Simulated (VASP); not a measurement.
# Re (P6_3/mmc) in VASP: single point with r2SCAN

Aim: the single point of Re with r2SCAN.

Program: VASP 6.6.1. These are calculated values, not measurements. Logs are shortened: lines on timing, memory, paths and dates and some standing lists are left out, and cuts for length are marked.

### Step 1. The cell of the first run

Symmetry: P6_3/mmc, No. 194, hexagonal system. Conventional cell: a = 2.746 Å, b = 2.746 Å, c = 4.497 Å, α = 90.00°, β = 90.00°, γ = 120.00°. Within 3.6 Å of Re (site symmetry -6m2) lie 12 Re at 2.75 Å.

### Step 2. Single point, r2SCAN

Contents of POSCAR:

```
Re
1.0
    2.7462055016      0.0000000000      0.0000000000
   -1.3731027508      2.3782837284      0.0000000000
    0.0000000000      0.0000000000      4.4966323892
Re
2
Direct
    0.3333333333      0.6666666667      0.2500000000
    0.6666666667      0.3333333333      0.7500000000
```

Contents of INCAR.step1:

```
SYSTEM = Re
  PREC = Accurate
  ENCUT = 660
  ISMEAR = 1
  SIGMA = 0.05
  LREAL = .False.
  LASPH = .True.
  NELM = 120
  NBANDS = 14
  GGA = PE
  ALGO = Normal
  EDIFF = 1E-5
  LWAVE = .True.
  LCHARG = .False.
  GGA_COMPAT = .False.
```

Contents of INCAR.step2:

```
SYSTEM = Re
  PREC = Accurate
  ENCUT = 660
  EDIFF = 1E-6
  ISMEAR = 1
  SIGMA = 0.05
  LREAL = .False.
  LASPH = .True.
  NELM = 120
  ALGO = Normal
  ISIF = 2
  LWAVE = .False.
  LCHARG = .False.
  METAGGA = R2SCAN
  LMIXTAU = .True.
  NBANDS = 14
  ISTART = 1
  GGA_COMPAT = .False.
```

Contents of KPOINTS:

```
regular mesh
0
Gamma
  7 7 4
  0 0 0
```

Potentials or basis: VASP PAW PBE potentials, release 64 (Re).

Run with:

```console
$ cat potpaw_PBE.64/Re/POTCAR > POTCAR
$ cp INCAR.step1 INCAR
$ mpirun -np 1 vasp_std > vasp.out
$ cp INCAR.step2 INCAR
$ mpirun -np 1 vasp_std > vasp.out
```

OUTCAR:

```text
SYSTEM = Re
   PREC = Accurate
   ENCUT = 660
   EDIFF = 1E-6
   ISMEAR = 1
   LREAL = .False.
   LASPH = .True.
   NELM = 120
   ISIF = 2
   METAGGA = R2SCAN
   ISTART = 1

 ion  position               nearest neighbor table
   1  0.333  0.667  0.250-   2 2.75   2 2.75   2 2.75   2 2.75   2 2.75   2 2.75
   2  0.667  0.333  0.750-   1 2.75   1 2.75   1 2.75   1 2.75   1 2.75   1 2.75

  LATTYP: Found a hexagonal cell.
 ALAT       =     2.7462055016
 C/A-ratio  =     1.6373983617

  Lattice vectors:

 A1 = (   2.7462055016,   0.0000000000,   0.0000000000)
 A2 = (  -1.3731027508,   2.3782837284,   0.0000000000)
 A3 = (   0.0000000000,   0.0000000000,   4.4966323892)

Analysis of symmetry for initial positions (statically):
=====================================================================
 Subroutine PRICEL returns:
 Original cell was already a primitive cell.

 Routine SETGRP: Setting up the symmetry group for a
 hexagonal supercell.

 Subroutine GETGRP returns: Found 24 space group operations
 (whereof 12 operations were pure point group operations)
 out of a pool of 24 trial point group operations.

The static configuration has the point symmetry D_3d.
 The point group associated with its full space group is D_6h.

Analysis of symmetry for dynamics (positions and initial velocities):
=====================================================================
 Subroutine PRICEL returns:
 Original cell was already a primitive cell.

 Routine SETGRP: Setting up the symmetry group for a
 hexagonal supercell.

 Subroutine GETGRP returns: Found 24 space group operations
 (whereof 12 operations were pure point group operations)
 out of a pool of 24 trial point group operations.

The dynamic configuration has the point symmetry D_3d.
 The point group associated with its full space group is D_6h.

 Subroutine INISYM returns: Found 24 space group operations
 (whereof 12 operations are pure point group operations),
 and found     1 'primitive' translations

----------------------------------------------------------------------------------------

                                     Primitive cell

  volume of cell :      29.3687

  direct lattice vectors                    reciprocal lattice vectors
     2.746205502  0.000000000  0.000000000     0.364138809  0.210235639  0.000000000
    -1.373102751  2.378283728  0.000000000     0.000000000  0.420471279  0.000000000
     0.000000000  0.000000000  4.496632389     0.000000000  0.000000000  0.222388649

  length of vectors
     2.746205502  2.746205502  4.496632389     0.420471279  0.420471279  0.222388649

  position of ions in fractional coordinates (direct lattice)
     0.333333333  0.666666667  0.250000000
     0.666666667  0.333333333  0.750000000

  ion indices of the primitive-cell ions
   primitive index   ion index
                 1           1
                 2           2

----------------------------------------------------------------------------------------

 KPOINTS: regular mesh

Automatic generation of k-mesh.
 Grid dimensions read from file:
 generate k-points for:    7    7    4

 Generating k-lattice:

  Cartesian coordinates                     Fractional coordinates (reciprocal lattice)
     0.052019830  0.030033663  0.000000000     0.142857143  0.000000000  0.000000000
     0.000000000  0.060067326  0.000000000     0.000000000  0.142857143  0.000000000
     0.000000000  0.000000000  0.055597162     0.000000000  0.000000000  0.250000000

  Length of vectors
     0.060067326  0.060067326  0.055597162

  Shift w.r.t. Gamma in fractional coordinates (k-lattice)
     0.000000000  0.000000000  0.000000000

 Subroutine IBZKPT returns following result:
 ===========================================

 Found     24 irreducible k-points:

 Following reciprocal coordinates:
            Coordinates               Weight
  0.000000  0.000000  0.000000      1.000000
  0.142857  0.000000  0.000000      6.000000
  0.285714 -0.000000  0.000000      6.000000
  0.428571  0.000000  0.000000      6.000000
  0.142857  0.142857  0.000000      6.000000
  0.285714  0.142857  0.000000     12.000000
[... 16 lines left out ...]
  0.428571  0.142857  0.500000      6.000000
  0.285714  0.285714  0.500000      6.000000
   k-points           NKPTS =     24   k-points in BZ     NKDIM =     24   number of bands    NBANDS=     14
   number of dos      NEDOS =    301   number of ions     NIONS =      2
   total plane-waves  NPLWV =  23040
   dimension x,y,z NGX =    24 NGY =   24 NGZ =   40
   dimension x,y,z NGXF=    48 NGYF=   48 NGZF=   80
   ions per type =               2
   NGX,Y,Z   is equivalent  to a cutoff of  14.53, 14.53, 14.79 a.u.
   NGXF,Y,Z  is equivalent  to a cutoff of  29.06, 29.06, 29.58 a.u.
 SYSTEM =  Re
   PREC   = accura    normal or accurate (medium, high low for compatibility)
   ISTART =      1    job   : 0-new  1-cont  2-samecut
   ICHARG =      0    charge: 1-file 2-atom 10-const
   ISPIN  =      1    spin polarized calculation?
   LNONCOLLINEAR =      F non collinear calculations
   LSORBIT =      F    spin-orbit coupling
   LASPH  =      T    aspherical Exc in radial PAW
   ENCUT  =  660.0 eV  48.51 Ry    6.96 a.u.   5.75  5.75  9.42*2*pi/ulx,y,z
   NELM   =    120;   NELMIN=  2; NELMDL=  0     # of ELM steps
   EDIFF  = 0.1E-05   stopping-criterion for ELM
   LREAL  =      F    real-space projection
   EDIFFG = 0.1E-04   stopping-criterion for IOM
   NSW    =      0    number of steps for IOM
   IBRION =     -1    ionic relax: 0-MD 1-quasi-New 2-CG
   NFREE  =      0    steps in history (QN), initial steepest desc. (CG)
   ISIF   =      2    stress and relaxation
   ISYM   =      2    0-nonsym 1-usesym 2-fastsym
   POTIM  = 0.5000    time-step for ionic-motion
   TEBEG  =    0.0;   TEEND  =   0.0 temperature during run
   PSTRESS=    0.0 pullay stress
   NELECT =      14.0000    total number of electrons
   NUPDOWN=      -1.0000    fix difference up-down
   EMIN   =  10.00;   EMAX   =-10.00  energy-range for DOS
   EFERMI =   0.00;   METHOD = LEGACY
   ISMEAR =     1;   SIGMA  =   0.05  broadening in eV -4-tet -1-fermi 0-gaus
   EFERMI_NEDOS =   21; number of points for ismear=-14 and -15
   IALGO  =     38    algorithm
   IMIX   =      4    mixing-type and parameters
     AMIX     =   0.40;   BMIX     =  1.00
     AMIX_MAG =   1.60;   BMIX_MAG =  1.00
  volume/ion in A,a.u.               =      14.68        99.09
  Fermi-wavevector in a.u.,A,eV,Ry     =   1.278859  2.416694 22.252076  1.635481
  Thomas-Fermi vector in A             =   2.411378
   LORBIT       =      0    0 simple, 1 ext, 2 COOP (PROOUT), +10 PAW based schemes
   METAGGA = R2SCAN    functional components
   LHFCALC =     F    Hartree Fock is set to
   AEXX    =    0.0000 exact exchange contribution
   IVDW    =     0    specifies the selected vdW correction
   LEPSILON=     F    determine dielectric tensor
   LRPA    =     F    only Hartree local field effects (RPA)
 non-spin polarized calculation
 Methfessel and Paxton  Order N= 1 SIGMA  =   0.05
  energy-cutoff  :      660.00
  volume of cell :       29.37
 maximum number of plane-waves:      1170
 NGX is ok and might be reduce to    24

 number of electron      14.0000000 magnetization

 Free energy of the ion-electron system (eV)
  ---------------------------------------------------
  ext. energy  EPLUGINS =         0.00000000
  ---------------------------------------------------
  free energy    TOTEN  =      -104.89830238 eV

  energy without entropy =     -104.89844170  energy(sigma->0) =     -104.89834882

 E-fermi :   7.7073     XC(G=0): -14.9962

 val. band max:        7.7038846287   @ k =   0.1429   0.0000   0.0000
 cond. band min:       7.8197931174   @ k =   0.2857   0.1429   0.5000
 fundamental gap:      0.1159084887
 Fermi energy:         7.7072953115

 k-point     1 :       0.0000    0.0000    0.0000
  band No.  band energies     occupation
      1      -2.6482      2.00000
      2       0.7457      2.00000
      3       5.8898      2.00000
      4       6.1227      2.00000
      5       6.1227      2.00000
      6       6.9494      2.00000
      7       6.9494      2.00000
      8       8.0789     -0.00000
      9       8.0789     -0.00000
     10       8.0979     -0.00000
     11      11.2686      0.00000
     12      11.2686      0.00000
     13      18.1299      0.00000
     14      22.6167      0.00000

 k-point     2 :       0.1429    0.0000    0.0000
  band No.  band energies     occupation
      1      -1.7945      2.00000
      2       1.5152      2.00000
      3       4.9793      2.00000
      4       6.0034      2.00000
      5       6.3120      2.00000
      6       6.9220      2.00000
      7       6.9633      2.00000
      8       7.4993      2.00000
      9       7.6397      2.06670
     10       7.7039      1.11516
     11      11.6115      0.00000
     12      13.8192      0.00000
     13      17.9935      0.00000
     14      24.3437      0.00000

 k-point     3 :       0.2857   -0.0000    0.0000
  band No.  band energies     occupation
      1       0.1788      2.00000
      2       2.2193      2.00000
      3       3.6565      2.00000
      4       4.7043      2.00000
      5       5.8303      2.00000
      6       6.5366      2.00000
      7       6.8004      2.00000
      8       8.8386      0.00000
      9       9.0995      0.00000
     10       9.7142      0.00000
     11      12.0272      0.00000
     12      17.3946      0.00000
     13      17.4316      0.00000
     14      22.4052      0.00000
[... 324 lines left out ...]
 k-point    23 :       0.4286    0.1429    0.5000
  band No.  band energies     occupation
      1       1.6948      2.00000
      2       1.6948      2.00000
      3       3.7596      2.00000
      4       3.7596      2.00000
      5       6.4124      2.00000
      6       6.4124      2.00000
      7       8.7412      0.00000
      8       8.7412      0.00000
      9      11.5975      0.00000
     10      11.5975      0.00000
     11      14.6977      0.00000
     12      14.6977      0.00000
     13      18.8597      0.00000
     14      18.8597      0.00000

 k-point    24 :       0.2857    0.2857    0.5000
  band No.  band energies     occupation
      1       2.5854      2.00000
      2       2.5854      2.00000
      3       4.1475      2.00000
      4       4.1475      2.00000
      5       5.3764      2.00000
      6       5.3764      2.00000
      7       7.6766      1.85242
      8       7.6766      1.85242
      9      11.5628      0.00000
     10      11.5628      0.00000
     11      16.1954      0.00000
     12      16.1954      0.00000
     13      19.4615      0.00000
     14      19.4615      0.00000

------------------------ aborting loop because EDIFF is reached ----------------------------------------

  FORCE on cell =-STRESS in cart. coord.  units (eV):
  Direction    XX          YY          ZZ          XY          YZ          ZX
  --------------------------------------------------------------------------------------
  -------------------------------------------------------------------------------------
  Total        0.0082489      0.0082489      0.0766774      0.0000000     -0.0000000     -0.0000000
  in kB        0.4500116      0.4500116      4.1830598      0.0000000     -0.0000000     -0.0000000
  external PRESSURE =       1.6943610 kB  Pullay stress =       0.0000000 kB

 VOLUME and BASIS-vectors are now :
 -----------------------------------------------------------------------------
  energy-cutoff  :      660.00
  volume of cell :       29.37
      direct lattice vectors                 reciprocal lattice vectors
     2.746205502  0.000000000  0.000000000     0.364138809  0.210235639  0.000000000
    -1.373102751  2.378283728  0.000000000     0.000000000  0.420471279  0.000000000
     0.000000000  0.000000000  4.496632389     0.000000000  0.000000000  0.222388649

 POSITION                                       TOTAL-FORCE (eV/Angst)
 -----------------------------------------------------------------------------------
     -0.00000      1.58552      1.12416         0.000000     -0.000000      0.000000
      1.37310      0.79276      3.37247        -0.000000      0.000000      0.000000
 -----------------------------------------------------------------------------------
    total drift:                               -0.000000      0.000000     -0.000000

  FREE ENERGIE OF THE ION-ELECTRON SYSTEM (eV)
  ---------------------------------------------------
  free  energy   TOTEN  =      -104.8983023774 eV

  energy  without entropy=     -104.8984416976  energy(sigma->0) =     -104.89834882
```

It took 62 s on 1 thread of Intel Xeon (Emerald Rapids), shared host; peak memory 0.17 GiB.

What came out:

```
Free energy            : -104.8983 eV
Pressure               : 0.2 GPa
Band gap on the k mesh : zero (bands 7 and 8 overlap by 2.72 eV)
```

Levels at points of the mesh, in eV from the Fermi level:
```csv
k point,band 5,band 6,band 7,band 8,band 9,band 10
"(0.00, 0.00, 0.00)",-1.58,-0.76,-0.76,0.37,0.37,0.39
"(0.00, 0.00, 0.50)",-1.69,-1.69,-1.69,-1.69,2.69,2.69
```

Caveat: the k points lie up to 0.38 Å⁻¹ apart, too coarse for converged energies and pressures of a metal; the PAW data sets were made with another functional, which shifts forces and pressure a little; spin-orbit coupling is left out, which moves the levels of the heavy elements.

The gap in the log of VASP goes by the Fermi energy; the results here count the filled bands.